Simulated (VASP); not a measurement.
# NiSb2 (Pnnm) in VASP: single point with PBEsol

Aim: the single point of NiSb2 with PBEsol.

Program: VASP 6.6.1. These are calculated values, not measurements. Logs are shortened: lines on timing, memory, paths and dates and some standing lists are left out, and cuts for length are marked.

**1. The cell of the first run**

The structure is orthorhombic, space group Pnnm (No. 58). The conventional cell has a = 5.077 Å, b = 6.188 Å, c = 3.762 Å, α = 90.00°, β = 90.00°, γ = 90.00°. Ni (site symmetry 2/m) has 6 Sb at 2.49 to 2.52 Å within 3.3 Å. Within 3.8 Å of Sb (site symmetry m) lie 3 Ni at 2.49 to 2.52 Å and 12 Sb at 2.82 to 3.76 Å.

**2. Single point, PBEsol, collinear spin, zero start**

File INCAR:

```
SYSTEM = NiSb2
PREC = Accurate
ENCUT = 520
EDIFF = 1E-6
ISMEAR = 0
SIGMA = 0.05
LREAL = .FALSE.
LASPH = .TRUE.
NELM = 150
ALGO = Normal
ISIF = 2
LWAVE = .FALSE.
LCHARG = .TRUE.
ISPIN = 2
MAGMOM = 0 0 0 0 0 0
LORBIT = 11
LMAXMIX = 4
GGA = PS
LELF = .TRUE.
LVHAR = .TRUE.
NBANDS = 33
```

File KPOINTS:

```
Automatic mesh
0
G
  8 6 10
  0 0 0
```

File POSCAR:

```
NiSb2
1.0
    5.0765090912      0.0000000000      0.0000000000
    0.0000000000      6.1878495315      0.0000000000
    0.0000000000      0.0000000000      3.7619045333
Ni Sb
2 4
Direct
    0.0000000000      0.0000000000      0.0000000000
    0.5000000000      0.5000000000      0.5000000000
    0.2189000000      0.3593000000      0.0000000000
    0.7811000000      0.6407000000      0.0000000000
    0.7189000000      0.1407000000      0.5000000000
    0.2811000000      0.8593000000      0.5000000000
```

Potentials or basis: VASP PAW PBE potentials, release 64 (Ni, Sb).

Command:

```
cat potpaw_PBE.64/Ni/POTCAR potpaw_PBE.64/Sb/POTCAR > POTCAR
mpirun -np 1 vasp_std > vasp.out
```

OUTCAR:

```text
SYSTEM = NiSb2
   PREC = Accurate
   ENCUT = 520
   EDIFF = 1E-6
   ISMEAR = 0
   LREAL = .FALSE.
   LASPH = .TRUE.
   NELM = 150
   ISIF = 2
   ISPIN = 2
   LORBIT = 11
   GGA = PS

 ion  position               nearest neighbor table
   1  0.000  0.000  0.000-   3 2.49   4 2.49   5 2.52   6 2.52   5 2.52   6 2.52
   2  0.500  0.500  0.500-   5 2.49   6 2.49   3 2.52   4 2.52   3 2.52   4 2.52
   3  0.219  0.359  0.000-   1 2.49   2 2.52   2 2.52   4 2.82   4 3.34   5 3.44   5 3.44   5 3.44
                             5 3.44   6 3.63   6 3.63   6 3.63   6 3.63
   4  0.781  0.641  0.000-   1 2.49   2 2.52   2 2.52   3 2.82   3 3.34   6 3.44   6 3.44   6 3.44
                             6 3.44   5 3.63   5 3.63   5 3.63   5 3.63
   5  0.719  0.141  0.500-   2 2.49   1 2.52   1 2.52   6 2.82   6 3.34   3 3.44   3 3.44   3 3.44
                             3 3.44   4 3.63   4 3.63   4 3.63   4 3.63
   6  0.281  0.859  0.500-   2 2.49   1 2.52   1 2.52   5 2.82   5 3.34   4 3.44   4 3.44   4 3.44
                             4 3.44   3 3.63   3 3.63   3 3.63   3 3.63

  LATTYP: Found a simple orthorhombic cell.
 ALAT       =     3.7619045333
 B/A-ratio  =     1.3494518657
 C/A-ratio  =     1.6448714944

  Lattice vectors:

 A1 = (   0.0000000000,   0.0000000000,   3.7619045333)
 A2 = (   5.0765090912,   0.0000000000,   0.0000000000)
 A3 = (   0.0000000000,   6.1878495315,   0.0000000000)

Analysis of symmetry for initial positions (statically):
=====================================================================
 Subroutine PRICEL returns:
 Original cell was already a primitive cell.

 Routine SETGRP: Setting up the symmetry group for a
 simple orthorhombic supercell.

 Subroutine GETGRP returns: Found  8 space group operations
 (whereof  4 operations were pure point group operations)
 out of a pool of  8 trial point group operations.

The static configuration has the point symmetry C_2h.
 The point group associated with its full space group is D_2h.

Analysis of symmetry for dynamics (positions and initial velocities):
=====================================================================
 Subroutine PRICEL returns:
 Original cell was already a primitive cell.

 Routine SETGRP: Setting up the symmetry group for a
 simple orthorhombic supercell.

 Subroutine GETGRP returns: Found  8 space group operations
 (whereof  4 operations were pure point group operations)
 out of a pool of  8 trial point group operations.

The dynamic configuration has the point symmetry C_2h.
 The point group associated with its full space group is D_2h.

Analysis of structural, dynamic, and magnetic symmetry:
=====================================================================
 Subroutine PRICEL returns:
 Original cell was already a primitive cell.

 Routine SETGRP: Setting up the symmetry group for a
 simple orthorhombic supercell.

 Subroutine GETGRP returns: Found  8 space group operations
 (whereof  4 operations were pure point group operations)
 out of a pool of  8 trial point group operations.

The overall configuration has the point symmetry C_2h.
 The point group associated with its full space group is D_2h.

 Subroutine INISYM returns: Found  8 space group operations
 (whereof  4 operations are pure point group operations),
 and found     1 'primitive' translations

----------------------------------------------------------------------------------------

                                     Primitive cell

  volume of cell :     118.1715

  direct lattice vectors                    reciprocal lattice vectors
     5.076509091  0.000000000  0.000000000     0.196985760  0.000000000  0.000000000
     0.000000000  6.187849532  0.000000000     0.000000000  0.161607032  0.000000000
     0.000000000  0.000000000  3.761904533     0.000000000  0.000000000  0.265822801

  length of vectors
     5.076509091  6.187849532  3.761904533     0.196985760  0.161607032  0.265822801

  position of ions in fractional coordinates (direct lattice)
     0.000000000  0.000000000  0.000000000
     0.500000000  0.500000000  0.500000000
     0.218900000  0.359300000  0.000000000
     0.781100000  0.640700000  0.000000000
     0.718900000  0.140700000  0.500000000
     0.281100000  0.859300000  0.500000000

  ion indices of the primitive-cell ions
[... 62 lines left out ...]
   number of dos      NEDOS =    301   number of ions     NIONS =      6
   total plane-waves  NPLWV =  53760
   dimension x,y,z NGX =    40 NGY =   48 NGZ =   28
   dimension x,y,z NGXF=    80 NGYF=   96 NGZF=   56
   ions per type =               2   4
   NGX,Y,Z   is equivalent  to a cutoff of  13.10, 12.90, 12.37 a.u.
   NGXF,Y,Z  is equivalent  to a cutoff of  26.20, 25.79, 24.75 a.u.
 SYSTEM =  NiSb2
   PREC   = accura    normal or accurate (medium, high low for compatibility)
   ISTART =      0    job   : 0-new  1-cont  2-samecut
   ICHARG =      2    charge: 1-file 2-atom 10-const
   ISPIN  =      2    spin polarized calculation?
   LNONCOLLINEAR =      F non collinear calculations
   LSORBIT =      F    spin-orbit coupling
   LASPH  =      T    aspherical Exc in radial PAW
   ENCUT  =  520.0 eV  38.22 Ry    6.18 a.u.   9.44 11.51  6.99*2*pi/ulx,y,z
   NELM   =    150;   NELMIN=  2; NELMDL= -5     # of ELM steps
   EDIFF  = 0.1E-05   stopping-criterion for ELM
   LREAL  =      F    real-space projection
   EDIFFG = 0.1E-04   stopping-criterion for IOM
   NSW    =      0    number of steps for IOM
   IBRION =     -1    ionic relax: 0-MD 1-quasi-New 2-CG
   NFREE  =      0    steps in history (QN), initial steepest desc. (CG)
   ISIF   =      2    stress and relaxation
   ISYM   =      2    0-nonsym 1-usesym 2-fastsym
   POTIM  = 0.5000    time-step for ionic-motion
   TEBEG  =    0.0;   TEEND  =   0.0 temperature during run
   PSTRESS=    0.0 pullay stress
   NELECT =      40.0000    total number of electrons
   NUPDOWN=      -1.0000    fix difference up-down
   EMIN   =  10.00;   EMAX   =-10.00  energy-range for DOS
   EFERMI =   0.00;   METHOD = LEGACY
   ISMEAR =     0;   SIGMA  =   0.05  broadening in eV -4-tet -1-fermi 0-gaus
   EFERMI_NEDOS =   21; number of points for ismear=-14 and -15
   IALGO  =     38    algorithm
   IMIX   =      4    mixing-type and parameters
     AMIX     =   0.40;   BMIX     =  1.00
     AMIX_MAG =   1.60;   BMIX_MAG =  1.00
  volume/ion in A,a.u.               =      19.70       132.91
  Fermi-wavevector in a.u.,A,eV,Ry     =   1.140925  2.156036 17.710852  1.301711
  Thomas-Fermi vector in A             =   2.277627
   LORBIT       =     11    0 simple, 1 ext, 2 COOP (PROOUT), +10 PAW based schemes
   GGA     = PS    functional components
   LHFCALC =     F    Hartree Fock is set to
   AEXX    =    0.0000 exact exchange contribution
   IVDW    =     0    specifies the selected vdW correction
   LEPSILON=     F    determine dielectric tensor
   LRPA    =     F    only Hartree local field effects (RPA)
 spin polarized calculation
 Gauss-broadening in eV      SIGMA  =   0.05
  energy-cutoff  :      520.00
  volume of cell :      118.17
 maximum number of plane-waves:      3210
 NGX is ok and might be reduce to    40

 number of electron      40.0000017 magnetization      -0.0000116

 number of electron      40.0000017 magnetization       0.0000004

 Free energy of the ion-electron system (eV)
  ---------------------------------------------------
  ext. energy  EPLUGINS =         0.00000000
  ---------------------------------------------------
  free energy    TOTEN  =       -31.86451574 eV

  energy without entropy =      -31.86125571  energy(sigma->0) =      -31.86288573

 E-fermi :   9.5902     XC(G=0): -11.1848

 val. band max:        9.5836159135   @ k =   0.5000   0.1667   0.0000
 cond. band min:       9.6021457603   @ k =   0.3750   0.5000   0.0000
 fundamental gap:      0.0185298468
 Fermi energy:         9.5901578094

 spin component 1

 k-point     1 :       0.0000    0.0000    0.0000
  band No.  band energies     occupation
      1      -3.6474      1.00000
      2      -0.3023      1.00000
      3       0.0787      1.00000
      4       1.4405      1.00000
      5       3.2313      1.00000
      6       4.7291      1.00000
[... 829 lines left out ...]
     31      16.6884      0.00000
     32      17.2076      0.00000

 [... further k-points ...]

 spin component 2

 k-point     1 :       0.0000    0.0000    0.0000
  band No.  band energies     occupation
      1      -3.6474      1.00000
      2      -0.3023      1.00000
      3       0.0787      1.00000
      4       1.4405      1.00000
      5       3.2313      1.00000
      6       4.7291      1.00000
[... 829 lines left out ...]
     31      16.6884      0.00000
     32      17.2076      0.00000

 [... further k-points ...]

 [bands above 32 left out]

------------------------ aborting loop because EDIFF is reached ----------------------------------------

  FORCE on cell =-STRESS in cart. coord.  units (eV):
  Direction    XX          YY          ZZ          XY          YZ          ZX
  --------------------------------------------------------------------------------------
  -------------------------------------------------------------------------------------
  Total        4.2242179      3.8734725      3.7166244      0.0000000      0.0000000      0.0000000
  in kB       57.2722455     52.5168146     50.3902569      0.0000000      0.0000000      0.0000000
  external PRESSURE =      53.3931057 kB  Pullay stress =       0.0000000 kB

 VOLUME and BASIS-vectors are now :
 -----------------------------------------------------------------------------
  energy-cutoff  :      520.00
  volume of cell :      118.17
      direct lattice vectors                 reciprocal lattice vectors
     5.076509091  0.000000000  0.000000000     0.196985760  0.000000000  0.000000000
     0.000000000  6.187849532  0.000000000     0.000000000  0.161607032  0.000000000
     0.000000000  0.000000000  3.761904533     0.000000000  0.000000000  0.265822801

 POSITION                                       TOTAL-FORCE (eV/Angst)
 -----------------------------------------------------------------------------------
      0.00000      0.00000      0.00000         0.000000      0.000000      0.000000
      2.53825      3.09392      1.88095         0.000000      0.000000      0.000000
      1.11125      2.22329      0.00000         0.092816     -0.175134      0.000000
      3.96526      3.96456      0.00000        -0.092816      0.175134      0.000000
      3.64950      0.87063      1.88095         0.092816      0.175134      0.000000
      1.42701      5.31722      1.88095        -0.092816     -0.175134      0.000000
 -----------------------------------------------------------------------------------
    total drift:                               -0.000000      0.000000     -0.000000

  FREE ENERGIE OF THE ION-ELECTRON SYSTEM (eV)
  ---------------------------------------------------
  free  energy   TOTEN  =       -31.8645157406 eV

  energy  without entropy=      -31.8612557133  energy(sigma->0) =      -31.86288573

 total charge

# of ion       s       p       d       tot
------------------------------------------
    1        0.495   0.590   8.446   9.532
    2        0.495   0.590   8.446   9.532
    3        1.165   1.230   0.065   2.460
    4        1.165   1.230   0.065   2.460
    5        1.165   1.230   0.065   2.460
    6        1.165   1.230   0.065   2.460
--------------------------------------------------
tot          5.649   6.102  17.152  28.903

 magnetization (x)

# of ion       s       p       d       tot
------------------------------------------
    1       -0.000  -0.000   0.000   0.000
    2       -0.000  -0.000   0.000   0.000
    3       -0.000  -0.000  -0.000  -0.000
    4       -0.000  -0.000  -0.000  -0.000
    5       -0.000  -0.000  -0.000  -0.000
    6       -0.000  -0.000  -0.000  -0.000
--------------------------------------------------
tot         -0.000  -0.000   0.000  -0.000
```

Wall time 23 min (1 thread of Intel Xeon 8481C, shared host); peak memory 0.74 GiB.

What came out:

| Quantity | Value |
| --- | --- |
| Free energy | -31.8645 eV |
| Pressure | 5.3 GPa |
| Largest force | 0.198 eV/Å |
| Band gap on the k mesh | zero (filled and empty bands overlap) |
| Net moment | 0.00 μB per cell |
| Valence electrons inside the program's atomic spheres | Ni 9.53; Sb 2.46 |

Forces in eV/Å, atoms in the order of the input:
```
Ni   0.000  0.000  0.000
Ni   0.000  0.000  0.000
Sb   0.093 -0.175  0.000
Sb  -0.093  0.175  0.000
Sb   0.093  0.175  0.000
Sb  -0.093 -0.175  0.000
```

Stress tensor (GPa, compression positive):
```
5.73 0.00 0.00
0.00 5.25 0.00
0.00 0.00 5.04
```

Levels at points of the mesh, in eV from the Fermi level:
Spin up:
| k point | band 16 | band 17 | band 18 | band 19 | band 20 | band 21 | band 22 | band 23 | band 24 | band 25 |
| --- | --- | --- | --- | --- | --- | --- | --- | --- | --- | --- |
| (0.00, 0.00, 0.00) | -2.22 | -2.21 | -1.83 | -1.30 | -0.31 | 1.58 | 2.93 | 3.01 | 3.36 | 3.40 |
| (0.50, 0.00, 0.00) | -2.24 | 0.03 | 0.03 | 0.07 | 0.07 | 2.57 | 2.57 | 2.63 | 2.63 | 3.15 |
| (0.00, 0.50, 0.00) | -2.14 | -1.56 | -1.56 | -0.65 | -0.65 | 1.40 | 1.40 | 3.06 | 3.06 | 4.04 |
| (0.50, 0.50, 0.00) | -2.42 | 0.10 | 0.10 | 0.22 | 0.22 | 0.45 | 0.45 | 1.82 | 1.82 | 3.26 |
| (0.00, 0.00, 0.50) | -2.23 | -1.95 | -1.95 | -1.73 | -1.73 | 0.83 | 0.83 | 1.21 | 1.21 | 1.85 |
| (0.50, 0.00, 0.50) | -2.44 | -2.22 | -2.22 | -1.91 | -1.91 | -0.46 | -0.46 | 3.93 | 3.93 | 3.94 |
| (0.00, 0.50, 0.50) | -2.53 | -2.22 | -2.22 | -1.50 | -1.50 | -0.74 | -0.74 | 1.03 | 1.03 | 3.15 |
| (0.50, 0.50, 0.50) | -2.24 | -2.21 | -2.21 | -0.39 | -0.39 | 1.57 | 1.57 | 2.36 | 2.36 | 2.56 |
Spin down:
```csv
k point,band 18,band 19,band 20,band 21,band 22,band 23
"(0.00, 0.00, 0.00)",-1.83,-1.30,-0.31,1.58,2.93,3.01
"(0.50, 0.00, 0.00)",0.03,0.07,0.07,2.57,2.57,2.63
"(0.00, 0.50, 0.00)",-1.56,-0.65,-0.65,1.40,1.40,3.06
"(0.50, 0.50, 0.00)",0.10,0.22,0.22,0.45,0.45,1.82
"(0.00, 0.00, 0.50)",-1.95,-1.73,-1.73,0.83,0.83,1.21
"(0.50, 0.00, 0.50)",-2.22,-1.91,-1.91,-0.46,-0.46,3.93
"(0.00, 0.50, 0.50)",-2.22,-1.50,-1.50,-0.74,-0.74,1.03
"(0.50, 0.50, 0.50)",-2.21,-0.39,-0.39,1.57,1.57,2.36
```

Caveat: the cell stands under pressure; no moment was typed at the start, so none could form; the PAW data sets were made with another functional, which shifts forces and pressure a little; spin-orbit coupling is left out, which moves the levels of the heavy elements.
